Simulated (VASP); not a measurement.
# CaB2 (P6/mmm) in VASP: a series of runs, part 2 of 2

VASP 6.6.1. Earlier steps stand in the parts before.

## 5. Single point, PBEsol (volume scaled by 1.040)

INCAR

```
SYSTEM = CaB2
PREC     = Accurate       ! precision mode
ENCUT    = 520            ! plane-wave cutoff, eV
EDIFF    = 1E-6           ! SCF threshold, eV
ISMEAR   = 0              ! smearing method
SIGMA    = 0.05           ! smearing width, eV
LREAL    = .False.        ! projectors in reciprocal space
LASPH    = .True.         ! aspherical terms in the spheres
NELM     = 80             ! most SCF steps
ALGO     = Normal         ! electronic algorithm
ISIF     = 2              ! what is computed and relaxed
LWAVE    = .False.        ! write WAVECAR
LCHARG   = .False.        ! write CHGCAR
GGA      = PS             ! functional
NBANDS   = 15             ! bands
```

KPOINTS

```
Automatic mesh
0
Gamma
  12 12 8
  0 0 0
```

POSCAR

```
CaB2
1.0
    3.2396015779      0.0000000000      0.0000000000
   -1.6198007889      2.8055772646      0.0000000000
    0.0000000000      0.0000000000      4.0825825184
Ca B
1 2
Direct
    0.0000000000      0.0000000000      0.0000000000
    0.3333333333      0.6666666667      0.5000000000
    0.6666666667      0.3333333333      0.5000000000
```

Potentials or basis: VASP PAW PBE potentials, release 64 (Ca_sv, B).

The run is started by

```
$ cat potpaw_PBE.64/Ca_sv/POTCAR potpaw_PBE.64/B/POTCAR > POTCAR
$ mpirun -np 1 vasp_std > vasp.out
```

OUTCAR:

```text
SYSTEM = CaB2
   PREC = Accurate
   ENCUT = 520
   EDIFF = 1E-6
   ISMEAR = 0
   LREAL = .False.
   LASPH = .True.
   NELM = 80
   ISIF = 2
   GGA = PS

 ion  position               nearest neighbor table
   1  0.000  0.000  0.000-
   2  0.333  0.667  0.500-   3 1.87   3 1.87   3 1.87
   3  0.667  0.333  0.500-   2 1.87   2 1.87   2 1.87

  LATTYP: Found a hexagonal cell.
 ALAT       =     3.2396015779
 C/A-ratio  =     1.2602113008

  Lattice vectors:

 A1 = (   3.2396015779,   0.0000000000,   0.0000000000)
 A2 = (  -1.6198007889,   2.8055772646,   0.0000000000)
 A3 = (   0.0000000000,   0.0000000000,   4.0825825184)

Analysis of symmetry for initial positions (statically):
=====================================================================
 Subroutine PRICEL returns:
 Original cell was already a primitive cell.

 Routine SETGRP: Setting up the symmetry group for a
 hexagonal supercell.

 Subroutine GETGRP returns: Found 24 space group operations
 (whereof 24 operations were pure point group operations)
 out of a pool of 24 trial point group operations.

The static configuration has the point symmetry D_6h.

Analysis of symmetry for dynamics (positions and initial velocities):
=====================================================================
 Subroutine PRICEL returns:
 Original cell was already a primitive cell.

 Routine SETGRP: Setting up the symmetry group for a
 hexagonal supercell.

 Subroutine GETGRP returns: Found 24 space group operations
 (whereof 24 operations were pure point group operations)
 out of a pool of 24 trial point group operations.

The dynamic configuration has the point symmetry D_6h.

 Subroutine INISYM returns: Found 24 space group operations
 (whereof 24 operations are pure point group operations),
 and found     1 'primitive' translations

----------------------------------------------------------------------------------------

                                     Primitive cell

  volume of cell :      37.1064

  direct lattice vectors                    reciprocal lattice vectors
[... 122 lines left out ...]
  energy-cutoff  :      520.00
  volume of cell :       37.11
 maximum number of plane-waves:      1016
   NGX = 13   NGY = 13   NGZ = 15

 number of electron      16.0000002 magnetization

 Free energy of the ion-electron system (eV)
  ---------------------------------------------------
  ext. energy  EPLUGINS =         0.00000000
  ---------------------------------------------------
  free energy    TOTEN  =       -16.69270342 eV

  energy without entropy =      -16.69104432  energy(sigma->0) =      -16.69187387

 E-fermi :   4.4604     XC(G=0): -10.8933

 val. band max:        4.4385797758   @ k =   0.0833   0.0833   0.2500
 cond. band min:       4.4623966161   @ k =   0.4167   0.0000   0.5000
 fundamental gap:      0.0238168403
 Fermi energy:         4.4604450247

 k-point     1 :       0.0000    0.0000    0.0000
  band No.  band energies     occupation
      1     -35.0440      2.00000
      2     -16.1329      2.00000
      3     -15.9199      2.00000
      4     -15.9199      2.00000
      5      -5.8606      2.00000
      6       2.7092      2.00000
      7       4.8076      0.00000
      8       4.8491      0.00000
      9       4.8491      0.00000
     10       9.8638      0.00000
     11       9.8638      0.00000
     12      10.7063      0.00000
     13      11.3038      0.00000
     14      11.4422      0.00000
[... 401 lines left out ...]
      2     -16.4940      2.00000
      3     -16.0429      2.00000
      4     -16.0306      2.00000
      5      -4.0253      2.00000
      6       0.4622      2.00000
      7       2.8319      2.00000
      8       3.5815      2.00000
      9       5.6639      0.00000
     10       8.2907      0.00000
     11       9.5001      0.00000
     12      10.0569      0.00000
     13      11.0740      0.00000
     14      11.3284      0.00000
     15      12.5740      0.00000

 [... further k-points ...]

------------------------ aborting loop because EDIFF is reached ----------------------------------------

  FORCE on cell =-STRESS in cart. coord.  units (eV):
  Direction    XX          YY          ZZ          XY          YZ          ZX
  --------------------------------------------------------------------------------------
  -------------------------------------------------------------------------------------
  Total       -0.9977467     -0.9977467     -0.9736828     -0.0000000     -0.0000000     -0.0000000
  in kB      -43.0806323    -43.0806323    -42.0416033     -0.0000000     -0.0000000     -0.0000000
  external PRESSURE =     -42.7342893 kB  Pullay stress =       0.0000000 kB

 VOLUME and BASIS-vectors are now :
 -----------------------------------------------------------------------------
  energy-cutoff  :      520.00
  volume of cell :       37.11
      direct lattice vectors                 reciprocal lattice vectors
     3.239601578  0.000000000  0.000000000     0.308679934  0.178216443  0.000000000
    -1.619800789  2.805577265  0.000000000     0.000000000  0.356432886  0.000000000
     0.000000000  0.000000000  4.082582518     0.000000000  0.000000000  0.244942998

 POSITION                                       TOTAL-FORCE (eV/Angst)
 -----------------------------------------------------------------------------------
      0.00000      0.00000      0.00000         0.000000      0.000000      0.000000
     -0.00000      1.87038      2.04129         0.000000      0.000000      0.000000
      1.61980      0.93519      2.04129        -0.000000     -0.000000      0.000000
 -----------------------------------------------------------------------------------
    total drift:                               -0.000000      0.000000      0.000000

  FREE ENERGIE OF THE ION-ELECTRON SYSTEM (eV)
  ---------------------------------------------------
  free  energy   TOTEN  =       -16.6927034195 eV

  energy  without entropy=      -16.6910443223  energy(sigma->0) =      -16.69187387
```

OSZICAR:

```text
N       E                     dE             d eps       ncg     rms          rms(c)
DAV:   1     0.892268460427E+02    0.89227E+02   -0.76645E+03  2850   0.103E+03
DAV:   2    -0.144587997713E+02   -0.10369E+03   -0.97903E+02  3361   0.258E+02
DAV:   3    -0.174662152366E+02   -0.30074E+01   -0.29727E+01  4175   0.414E+01
DAV:   4    -0.175918172531E+02   -0.12560E+00   -0.12550E+00  3615   0.707E+00
DAV:   5    -0.175937077257E+02   -0.18905E-02   -0.18904E-02  4196   0.813E-01    0.550E+00
DAV:   6    -0.167606718876E+02    0.83304E+00   -0.82565E-01  3557   0.598E+00    0.248E+00
DAV:   7    -0.166989058379E+02    0.61766E-01   -0.24130E-01  4302   0.289E+00    0.857E-01
DAV:   8    -0.166980451474E+02    0.86069E-03   -0.49873E-02  3670   0.201E+00    0.337E-01
DAV:   9    -0.166932422709E+02    0.48029E-02   -0.16144E-02  3666   0.103E+00    0.134E-01
DAV:  10    -0.166927273877E+02    0.51488E-03   -0.16600E-03  3528   0.313E-01    0.596E-02
DAV:  11    -0.166927220408E+02    0.53470E-05   -0.51947E-05  3836   0.475E-02    0.503E-02
DAV:  12    -0.166927102340E+02    0.11807E-04   -0.29755E-05  3719   0.555E-02    0.118E-02
DAV:  13    -0.166927035682E+02    0.66658E-05   -0.15628E-05  3822   0.271E-02    0.646E-03
DAV:  14    -0.166927034195E+02    0.14867E-06   -0.10345E-06  2191   0.907E-03
   1 F= -.16692703E+02 E0= -.16691874E+02  d E =-.165910E-02
```

stdout:

```text
POSCAR found type information on POSCAR CaB
 POSCAR found :  2 types and       3 ions
 scaLAPACK will be used
 -----------------------------------------------------------------------------
|                                                                             |
|                                                                             |
|     You enforced a specific xc type in the INCAR file but a different       |
|     I HOPE YOU KNOW WHAT YOU ARE DOING!                                     |
|                                                                             |
 -----------------------------------------------------------------------------

 LDA part: xc-table for (Slater+PW92), standard interpolation
 POSCAR, INCAR and KPOINTS ok, starting setup
 FFT: planning ... GRIDC
 FFT: planning ... GRID_SOFT
 FFT: planning ... GRID
 WAVECAR not read
 entering main loop
```

It took 34 s on 1 thread of Intel Xeon 6975P-C, shared host; peak memory 0.18 GiB.

Results:

```
Free energy            : -16.6927 eV
Pressure               : -4.3 GPa
Band gap on the k mesh : zero (band 8 reaches 5.42 eV, above the bottom of band 9 at 3.77 eV)
```

Caveat: the PAW data sets were made with another functional, which shifts forces and pressure a little.

## 6. The runs side by side

| cell | gap on the mesh (eV) | pressure (GPa) |
| --- | --- | --- |
| a = 3.157, b = 3.157, c = 3.968 Å, angles 90.0, 90.0, 120.0°, 3 atoms | none | 6.1 |
| a = 3.179, b = 3.179, c = 3.995 Å, angles 90.0, 90.0, 120.0°, 3 atoms | none | 3.1 |
| a = 3.220, b = 3.220, c = 4.054 Å, angles 90.0, 90.0, 120.0°, 3 atoms | none | -2.0 |
| a = 3.240, b = 3.240, c = 4.083 Å, angles 90.0, 90.0, 120.0°, 3 atoms | none | -4.3 |

Alike in all rows: task single point; level PBEsol; potentials or basis VASP PAW PBE potentials, release 64 (Ca_sv, B); no spin polarisation; k mesh 12 × 12 × 8; cutoff (eV) 520; smearing gaussian 0.05 eV.

Caveats: the PAW data sets were made with another functional, which shifts forces and pressure a little.

Absolute energies hang on the potentials; compare differences alone.
